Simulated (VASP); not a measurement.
# SnO2 (P6_3/mmc) in VASP: further runs

SnO2 is run at these levels: PBEsol, BLYP, LDA; tasks: single point.

Everything below comes from runs of VASP 6.6.1. Logs are shortened: lines on timing, memory, paths and dates and some standing lists are left out, and cuts for length are marked.

### 1 The cell of the first run

The structure is hexagonal, space group P6_3/mmc (No. 194). The conventional cell has a = 3.231 Å, b = 3.231 Å, c = 10.791 Å, α = 90.00°, β = 90.00°, γ = 120.00°. Within 2.8 Å of Sn (site symmetry -3m) lie 6 O at 2.12 Å. O (site symmetry 3m) has 3 Sn at 2.12 Å and 3 O at 2.76 Å within 2.8 Å.

### 2 Single point, PBEsol

INCAR reads:

```
PREC = Accurate
ENCUT = 600
EDIFF = 1E-6
ISMEAR = 0
SIGMA = 0.01
LREAL = F
LASPH = T
NELM = 120
ALGO = Normal
ISIF = 2
LWAVE = F
LCHARG = F
GGA = PS
NBANDS = 35
GGA_COMPAT = F
```

KPOINTS reads:

```
Automatic mesh
0
Gamma
  8 8 3
```

POSCAR reads:

```
SnO2
1.0
    3.2305800000      0.0000000000      0.0000000000
   -1.6152900000      2.7977643490      0.0000000000
    0.0000000000      0.0000000000     10.7905600000
Sn O
2 4
Direct
    0.0000000000      0.0000000000      0.5000000000
    0.0000000000      0.0000000000      0.0000000000
    0.6666666667      0.3333333333      0.4058600000
    0.3333333333      0.6666666667      0.5941400000
    0.3333333333      0.6666666667      0.9058600000
    0.6666666667      0.3333333333      0.0941400000
```

Potentials or basis: VASP PAW PBE potentials, release 64 (Sn_d, O).

Command:

```console
> cat potpaw_PBE.64/Sn_d/POTCAR potpaw_PBE.64/O/POTCAR > POTCAR
> mpirun -np 1 vasp_std > vasp.out
```

OUTCAR:

```text
PREC = Accurate
   ENCUT = 600
   EDIFF = 1E-6
   ISMEAR = 0
   LREAL = F
   LASPH = T
   NELM = 120
   ISIF = 2
   GGA = PS

 ion  position               nearest neighbor table
   1  0.000  0.000  0.500-   3 2.12   4 2.12   3 2.12   4 2.12   3 2.12   4 2.12
   2  0.000  0.000  0.000-   5 2.12   6 2.12   6 2.12   5 2.12   6 2.12   5 2.12
   3  0.667  0.333  0.406-   1 2.12   1 2.12   1 2.12
   4  0.333  0.667  0.594-   1 2.12   1 2.12   1 2.12
   5  0.333  0.667  0.906-   2 2.12   2 2.12   2 2.12
   6  0.667  0.333  0.094-   2 2.12   2 2.12   2 2.12

  LATTYP: Found a hexagonal cell.
 ALAT       =     3.2305800000
 C/A-ratio  =     3.3401308743

  Lattice vectors:

 A1 = (   3.2305800000,   0.0000000000,   0.0000000000)
 A2 = (  -1.6152900000,   2.7977643490,   0.0000000000)
 A3 = (   0.0000000000,   0.0000000000,  10.7905600000)

Analysis of symmetry for initial positions (statically):
=====================================================================
 Subroutine PRICEL returns:
 Original cell was already a primitive cell.

 Routine SETGRP: Setting up the symmetry group for a
 hexagonal supercell.

 Subroutine GETGRP returns: Found 24 space group operations
 (whereof 12 operations were pure point group operations)
 out of a pool of 24 trial point group operations.

The static configuration has the point symmetry D_3d.
 The point group associated with its full space group is D_6h.

Analysis of symmetry for dynamics (positions and initial velocities):
=====================================================================
 Subroutine PRICEL returns:
 Original cell was already a primitive cell.

 Routine SETGRP: Setting up the symmetry group for a
 hexagonal supercell.

 Subroutine GETGRP returns: Found 24 space group operations
 (whereof 12 operations were pure point group operations)
 out of a pool of 24 trial point group operations.

The dynamic configuration has the point symmetry D_3d.
 The point group associated with its full space group is D_6h.

 Subroutine INISYM returns: Found 24 space group operations
 (whereof 12 operations are pure point group operations),
 and found     1 'primitive' translations

----------------------------------------------------------------------------------------

                                     Primitive cell

  volume of cell :      97.5294

[... 92 lines left out ...]
   LREAL  =      F    real-space projection
   EDIFFG = 0.1E-04   stopping-criterion for IOM
   NSW    =      0    number of steps for IOM
   IBRION =     -1    ionic relax: 0-MD 1-quasi-New 2-CG
   NFREE  =      0    steps in history (QN), initial steepest desc. (CG)
   ISIF   =      2    stress and relaxation
   ISYM   =      2    0-nonsym 1-usesym 2-fastsym
   POTIM  = 0.5000    time-step for ionic-motion
   TEBEG  =    0.0;   TEEND  =   0.0 temperature during run
   PSTRESS=    0.0 pullay stress
   NELECT =      52.0000    total number of electrons
   NUPDOWN=      -1.0000    fix difference up-down
   EMIN   =  10.00;   EMAX   =-10.00  energy-range for DOS
   EFERMI =   0.00;   METHOD = LEGACY
   ISMEAR =     0;   SIGMA  =   0.01  broadening in eV -4-tet -1-fermi 0-gaus
   EFERMI_NEDOS =   21; number of points for ismear=-14 and -15
   IALGO  =     38    algorithm
   IMIX   =      4    mixing-type and parameters
     AMIX     =   0.40;   BMIX     =  1.00
     AMIX_MAG =   1.60;   BMIX_MAG =  1.00
  volume/ion in A,a.u.               =      16.25       109.69
  Fermi-wavevector in a.u.,A,eV,Ry     =   1.327488  2.508589 23.976533  1.762225
  Thomas-Fermi vector in A             =   2.456797
   LORBIT       =      0    0 simple, 1 ext, 2 COOP (PROOUT), +10 PAW based schemes
   GGA     = PS    functional components
   LHFCALC =     F    Hartree Fock is set to
   AEXX    =    0.0000 exact exchange contribution
   IVDW    =     0    specifies the selected vdW correction
   LEPSILON=     F    determine dielectric tensor
   LRPA    =     F    only Hartree local field effects (RPA)
 non-spin polarized calculation
 Gauss-broadening in eV      SIGMA  =   0.01
  energy-cutoff  :      600.00
  volume of cell :       97.53
 maximum number of plane-waves:      3279
 NGX is ok and might be reduce to    28

 number of electron      52.0000003 magnetization

 Free energy of the ion-electron system (eV)
  ---------------------------------------------------
  ext. energy  EPLUGINS =         0.00000000
  ---------------------------------------------------
  free energy    TOTEN  =       -38.52151209 eV

  energy without entropy =      -38.52151209  energy(sigma->0) =      -38.52151209

 E-fermi :   2.0501     XC(G=0):  -9.3490

 val. band max:        1.9888343681   @ k =   0.2500   0.2500   0.0000
 cond. band min:       4.0363256880   @ k =   0.0000   0.0000   0.0000
 fundamental gap:      2.0474913199
 Fermi energy:         2.0500956665

 k-point     1 :       0.0000    0.0000    0.0000
  band No.  band energies     occupation
      1     -17.9487      2.00000
      2     -17.9480      2.00000
      3     -17.7249      2.00000
      4     -17.7249      2.00000
      5     -17.7249      2.00000
      6     -17.7249      2.00000
[... 749 lines left out ...]
     34      12.5871      0.00000
     35      13.6272      0.00000

------------------------ aborting loop because EDIFF is reached ----------------------------------------

  FORCE on cell =-STRESS in cart. coord.  units (eV):
  Direction    XX          YY          ZZ          XY          YZ          ZX
  --------------------------------------------------------------------------------------
  -------------------------------------------------------------------------------------
  Total       -2.9982597     -2.9982597     -1.1662688      0.0000000      0.0000000      0.0000000
  in kB      -49.2543068    -49.2543068    -19.1590346      0.0000000      0.0000000      0.0000000
  external PRESSURE =     -39.2225494 kB  Pullay stress =       0.0000000 kB

 VOLUME and BASIS-vectors are now :
 -----------------------------------------------------------------------------
  energy-cutoff  :      600.00
  volume of cell :       97.53
      direct lattice vectors                 reciprocal lattice vectors
     3.230580000  0.000000000  0.000000000     0.309541940  0.178714122  0.000000000
    -1.615290000  2.797764349  0.000000000     0.000000000  0.357428245  0.000000000
     0.000000000  0.000000000 10.790560000     0.000000000  0.000000000  0.092673596

 POSITION                                       TOTAL-FORCE (eV/Angst)
 -----------------------------------------------------------------------------------
      0.00000      0.00000      5.39528        -0.000000      0.000000      0.000000
      0.00000      0.00000      0.00000        -0.000000      0.000000      0.000000
      1.61529      0.93259      4.37946        -0.000000      0.000000      0.336258
     -0.00000      1.86518      6.41110         0.000000      0.000000     -0.336258
     -0.00000      1.86518      9.77474         0.000000      0.000000      0.336258
      1.61529      0.93259      1.01582        -0.000000      0.000000     -0.336258
 -----------------------------------------------------------------------------------
    total drift:                                0.000000      0.000000      0.000000

  FREE ENERGIE OF THE ION-ELECTRON SYSTEM (eV)
  ---------------------------------------------------
  free  energy   TOTEN  =       -38.5215120928 eV

  energy  without entropy=      -38.5215120928  energy(sigma->0) =      -38.52151209
```

OSZICAR:

```text
N       E                     dE             d eps       ncg     rms          rms(c)
DAV:   1     0.690938729544E+03    0.69094E+03   -0.27574E+04  1490   0.229E+03
DAV:   2     0.750225190994E+02   -0.61592E+03   -0.57965E+03  1544   0.634E+02
DAV:   3    -0.368632639305E+02   -0.11189E+03   -0.10949E+03  1518   0.219E+02
DAV:   4    -0.435610215056E+02   -0.66978E+01   -0.66421E+01  1776   0.590E+01
DAV:   5    -0.437344352394E+02   -0.17341E+00   -0.17312E+00  1756   0.972E+00    0.140E+01
DAV:   6    -0.385391978569E+02    0.51952E+01   -0.15552E+01  2120   0.619E+01    0.609E+00
DAV:   7    -0.385778311315E+02   -0.38633E-01   -0.18925E+00  1514   0.782E+00    0.312E+00
DAV:   8    -0.385281274237E+02    0.49704E-01   -0.19538E-01  2051   0.353E+00    0.889E-01
DAV:   9    -0.385195620127E+02    0.85654E-02   -0.29840E-02  2113   0.260E+00    0.132E-01
DAV:  10    -0.385213282345E+02   -0.17662E-02   -0.61329E-03  1791   0.800E-01    0.719E-02
DAV:  11    -0.385214635736E+02   -0.13534E-03   -0.57492E-04  2188   0.262E-01    0.232E-02
DAV:  12    -0.385215095181E+02   -0.45944E-04   -0.67090E-05  1691   0.503E-02    0.155E-02
DAV:  13    -0.385215114866E+02   -0.19686E-05   -0.99512E-06  1777   0.286E-02    0.236E-03
DAV:  14    -0.385215120928E+02   -0.60613E-06   -0.18194E-06  1267   0.133E-02
   1 F= -.38521512E+02 E0= -.38521512E+02  d E =-.886002E-20
```

stdout:

```text
POSCAR found type information on POSCAR SnO
 POSCAR found :  2 types and       6 ions
 scaLAPACK will be used
 -----------------------------------------------------------------------------
|                                                                             |
|                                                                             |
|     You enforced a specific xc type in the INCAR file but a different       |
|     I HOPE YOU KNOW WHAT YOU ARE DOING!                                     |
|                                                                             |
 -----------------------------------------------------------------------------

 LDA part: xc-table for (Slater+PW92), standard interpolation
 POSCAR, INCAR and KPOINTS ok, starting setup
 FFT: planning ... GRIDC
 FFT: planning ... GRID_SOFT
 FFT: planning ... GRID
 WAVECAR not read
 entering main loop
```

It took 2.7 min on 1 thread of Intel Xeon 8259CL, shared host; peak memory 0.28 GiB.

What came out:

```yaml
Free_energy: -38.5215 eV
Pressure: -3.9 GPa
Largest_force: 0.336 eV/Å
Band_gap_on_the_k_mesh: 2.05 eV (least direct gap 2.45 eV)
```

Forces in eV/Å, atoms in the order of the input:
```
Sn   0.000  0.000  0.000
Sn   0.000  0.000  0.000
O    0.000  0.000  0.336
O    0.000  0.000 -0.336
O    0.000  0.000  0.336
O    0.000  0.000 -0.336
```

Caveat: the cell stands under tension; the PAW data sets were made with another functional, which shifts forces and pressure a little; spin-orbit coupling is left out, which moves the levels of the heavy elements. A k mesh can miss the band edges.

### 3 Single point, BLYP

INCAR reads:

```
SYSTEM = SnO2
PREC = Accurate
ENCUT = 600
EDIFF = 1E-6
ISMEAR = 0
SIGMA = 0.01
LREAL = .FALSE.
LASPH = .TRUE.
NELM = 120
ALGO = Normal
ISIF = 2
LWAVE = .FALSE.
LCHARG = .FALSE.
GGA = B5
ALDAX = 1.0
AGGAX = 1.0
AGGAC = 1.0
ALDAC = 0.0
NBANDS = 35
GGA_COMPAT = .FALSE.
```

KPOINTS reads:

```
regular mesh
0
G
  8 8 3
  0 0 0
```

POSCAR is that of step 2.

Potentials or basis: VASP PAW PBE potentials, release 64 (Sn_d, O).

Command:

```console
> cat potpaw_PBE.64/Sn_d/POTCAR potpaw_PBE.64/O/POTCAR > POTCAR
> mpirun -np 1 vasp_std > vasp.out
```

OUTCAR:

```text
SYSTEM = SnO2
   PREC = Accurate
   ENCUT = 600
   EDIFF = 1E-6
   ISMEAR = 0
   LREAL = .FALSE.
   LASPH = .TRUE.
   NELM = 120
   ISIF = 2
   GGA = B5

 ion  position               nearest neighbor table
   1  0.000  0.000  0.500-   3 2.12   4 2.12   3 2.12   4 2.12   3 2.12   4 2.12
   2  0.000  0.000  0.000-   5 2.12   6 2.12   6 2.12   5 2.12   6 2.12   5 2.12
   3  0.667  0.333  0.406-   1 2.12   1 2.12   1 2.12
   4  0.333  0.667  0.594-   1 2.12   1 2.12   1 2.12
   5  0.333  0.667  0.906-   2 2.12   2 2.12   2 2.12
   6  0.667  0.333  0.094-   2 2.12   2 2.12   2 2.12

  LATTYP: Found a hexagonal cell.
 ALAT       =     3.2305800000
 C/A-ratio  =     3.3401308743

  Lattice vectors:

 A1 = (   3.2305800000,   0.0000000000,   0.0000000000)
 A2 = (  -1.6152900000,   2.7977643490,   0.0000000000)
 A3 = (   0.0000000000,   0.0000000000,  10.7905600000)

Analysis of symmetry for initial positions (statically):
=====================================================================
 Subroutine PRICEL returns:
 Original cell was already a primitive cell.

 Routine SETGRP: Setting up the symmetry group for a
 hexagonal supercell.

 Subroutine GETGRP returns: Found 24 space group operations
 (whereof 12 operations were pure point group operations)
 out of a pool of 24 trial point group operations.

The static configuration has the point symmetry D_3d.
 The point group associated with its full space group is D_6h.

Analysis of symmetry for dynamics (positions and initial velocities):
=====================================================================
 Subroutine PRICEL returns:
 Original cell was already a primitive cell.

 Routine SETGRP: Setting up the symmetry group for a
 hexagonal supercell.

 Subroutine GETGRP returns: Found 24 space group operations
 (whereof 12 operations were pure point group operations)
 out of a pool of 24 trial point group operations.

[... 125 lines left out ...]
  volume/ion in A,a.u.               =      16.25       109.69
  Fermi-wavevector in a.u.,A,eV,Ry     =   1.327488  2.508589 23.976533  1.762225
  Thomas-Fermi vector in A             =   2.456797
   LORBIT       =      0    0 simple, 1 ext, 2 COOP (PROOUT), +10 PAW based schemes
   GGA     = B5    functional components
   LHFCALC =     F    Hartree Fock is set to
   AEXX    =    0.0000 exact exchange contribution
   IVDW    =     0    specifies the selected vdW correction
   LEPSILON=     F    determine dielectric tensor
   LRPA    =     F    only Hartree local field effects (RPA)
 non-spin polarized calculation
 Gauss-broadening in eV      SIGMA  =   0.01
  energy-cutoff  :      600.00
  volume of cell :       97.53
 maximum number of plane-waves:      3279
 NGX is ok and might be reduce to    28

 number of electron      52.0000003 magnetization

 Free energy of the ion-electron system (eV)
  ---------------------------------------------------
  ext. energy  EPLUGINS =         0.00000000
  ---------------------------------------------------
  free energy    TOTEN  =       -33.86526858 eV

  energy without entropy =      -33.86526858  energy(sigma->0) =      -33.86526858

 E-fermi :   2.4105     XC(G=0):  -8.8583

 val. band max:        2.3515341133   @ k =   0.2500   0.2500   0.0000
 cond. band min:       4.4188221857   @ k =   0.0000   0.0000   0.0000
 fundamental gap:      2.0672880724
 Fermi energy:         2.4105109455

 k-point     1 :       0.0000    0.0000    0.0000
  band No.  band energies     occupation
      1     -17.6567      2.00000
      2     -17.6562      2.00000
      3     -17.4789      2.00000
      4     -17.4789      2.00000
      5     -17.4788      2.00000
      6     -17.4788      2.00000
[... 749 lines left out ...]
     34      13.1920      0.00000
     35      14.0885      0.00000

------------------------ aborting loop because EDIFF is reached ----------------------------------------

  FORCE on cell =-STRESS in cart. coord.  units (eV):
  Direction    XX          YY          ZZ          XY          YZ          ZX
  --------------------------------------------------------------------------------------
  -------------------------------------------------------------------------------------
  Total        3.0410496      3.0410496      1.1482471      0.0000000      0.0000000     -0.0000000
  in kB       49.9572443     49.9572443     18.8629815      0.0000000      0.0000000     -0.0000000
  external PRESSURE =      39.5924901 kB  Pullay stress =       0.0000000 kB

 VOLUME and BASIS-vectors are now :
 -----------------------------------------------------------------------------
  energy-cutoff  :      600.00
  volume of cell :       97.53
      direct lattice vectors                 reciprocal lattice vectors
     3.230580000  0.000000000  0.000000000     0.309541940  0.178714122  0.000000000
    -1.615290000  2.797764349  0.000000000     0.000000000  0.357428245  0.000000000
     0.000000000  0.000000000 10.790560000     0.000000000  0.000000000  0.092673596

 POSITION                                       TOTAL-FORCE (eV/Angst)
 -----------------------------------------------------------------------------------
      0.00000      0.00000      5.39528        -0.000000     -0.000000      0.000000
      0.00000      0.00000      0.00000        -0.000000     -0.000000      0.000000
      1.61529      0.93259      4.37946        -0.000000      0.000000     -0.138988
     -0.00000      1.86518      6.41110         0.000000     -0.000000      0.138988
     -0.00000      1.86518      9.77474         0.000000     -0.000000     -0.138988
      1.61529      0.93259      1.01582        -0.000000      0.000000      0.138988
 -----------------------------------------------------------------------------------
    total drift:                                0.000000      0.000000      0.000000

  FREE ENERGIE OF THE ION-ELECTRON SYSTEM (eV)
  ---------------------------------------------------
  free  energy   TOTEN  =       -33.8652685804 eV

  energy  without entropy=      -33.8652685804  energy(sigma->0) =      -33.86526858
```

stdout:

```text
POSCAR found type information on POSCAR SnO
 POSCAR found :  2 types and       6 ions
 scaLAPACK will be used
 -----------------------------------------------------------------------------
|                                                                             |
|                                                                             |
|     You enforced a specific xc type in the INCAR file but a different       |
|     I HOPE YOU KNOW WHAT YOU ARE DOING!                                     |
|                                                                             |
 -----------------------------------------------------------------------------

 LDA part: xc-table for (Slater(with rela. corr.)+VWN5), standard interpolation
 POSCAR, INCAR and KPOINTS ok, starting setup
 FFT: planning ... GRIDC
 FFT: planning ... GRID_SOFT
 FFT: planning ... GRID
 WAVECAR not read
 entering main loop
```

It took 3.2 min on 1 thread of Intel Xeon 8259CL, shared host; peak memory 0.28 GiB.

Results:

```yaml
Free_energy: -33.8653 eV
Pressure: 4.0 GPa
Largest_force: 0.139 eV/Å
Band_gap_on_the_k_mesh: 2.07 eV (least direct gap 2.46 eV)
```

Forces in eV/Å, atoms in the order of the input:
```
Sn   0.000  0.000  0.000
Sn   0.000  0.000  0.000
O    0.000  0.000 -0.139
O    0.000  0.000  0.139
O    0.000  0.000 -0.139
O    0.000  0.000  0.139
```

Caveat: the cell stands under pressure; the PAW data sets were made with another functional, which shifts forces and pressure a little; spin-orbit coupling is left out, which moves the levels of the heavy elements. A k mesh can miss the band edges.

[end of part 1 of 2]
